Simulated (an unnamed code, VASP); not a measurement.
# Si2Mo: VASP beside the unnamed code

```xyz
6
Lattice="3.2168 0.0000 0.0000 0.0000 3.2168 0.0000 0.0000 0.0000 7.8730" Properties=species:S:1:pos:R:3 pbc="T T T"
Si    0.0000    0.0000    2.6382
Si    1.6084    1.6084    1.2983
Si    1.6084    1.6084    6.5748
Si    0.0000    0.0000    5.2348
Mo    0.0000    0.0000    0.0000
Mo    1.6084    1.6084    3.9365
```

Alike in both runs: task single point; functional PBE; k mesh 12 × 12 × 6; occupations gaussian, width 0.1 eV; no spin polarisation.

```csv
,VASP,unnamed code
version,VASP 6.6.1,unnamed code
potentials or method,"VASP PAW PBE potentials, release 64 (Si, Mo_sv)","scalar-relativistic, plane waves, PAW"
plane-wave cutoff (eV),520,420
valence electrons in the cell,44,44
```

The unnamed code gave:

| Item | Value |
| --- | --- |
| gap on the k mesh at the Fermi level (eV) | none |
| pressure (GPa) | 0.0 |
| traceless stress, the component that is largest in VASP (GPa) | -0.05 |
| rms of the force components (eV/Å) | 0.005 |

Estimate VASP's values.

gap on the k mesh at the Fermi level (eV): none; pressure (GPa): 0.2; traceless stress, the component that is largest in VASP (GPa): -0.07; rms of the force components (eV/Å): 0.004.

Atom by atom the forces differ by 0.002 eV/Å (rms over components). A gap of «none» marks a metal or a gap that the smearing closes.

How long it took:

- unnamed code: 14 s of wall time on 1 thread of an Arm Neoverse V1, started by `dft run input.yaml --threads 1 --pin off --max-ram 2560MiB --backend cpu --events-out ev --progress --plain --runs-dir out`.

Each time is that of a single run on a host shared with other jobs, which can slow it. A run may also have computed things that aren't shown. The unnamed code was a development build.
